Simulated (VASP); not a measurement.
NaCl:

```
Na Cl
1.0
     0.00000    2.80270    2.80270
     2.80270    0.00000    2.80270
     2.80270    2.80270    0.00000
Na Cl
1 1
Direct
  0.00000 0.00000 0.00000
  0.50000 0.50000 0.50000
```

Base run:

| Property | Result |
| --- | --- |
| Program | VASP 6.6.1 |
| Functional | PBE |
| Potentials or basis | VASP PAW PBE potentials, release 64 (Na_pv, Cl) |
| Cutoff | 500 eV |
| k mesh | 6 × 6 × 6 |
| Occupations | gaussian, width 0.01 eV |
| Spin | no spin polarisation |

Its results: band gap on the k mesh 5.18 eV, direct; pressure 1.2 GPa.

Task: The run is repeated on the same cell with these changes: functional from PBE to r2SCAN; cutoff from 500 eV to 550 eV; k mesh from 6 × 6 × 6 to 4 × 4 × 4. What comes out?

Result: Band gap on the k mesh 6.00 eV, direct; pressure -0.1 GPa.

Several settings changed at once, so the effect can't be laid on one alone.

Caveats: some runs use coarse meshes; the PAW data sets were made with another functional, which shifts forces and pressure a little (some runs).

Wall time of the runs with 2 atoms in the input: PBE single point, 11 s; r2SCAN single point, 34 s. They ran on one MPI rank of Intel Xeon Platinum 8488C (Sapphire Rapids). Launch command: `mpirun -np 1 vasp_std > vasp.out`. Each time covers all that its run computed. The hosts were shared with other jobs.
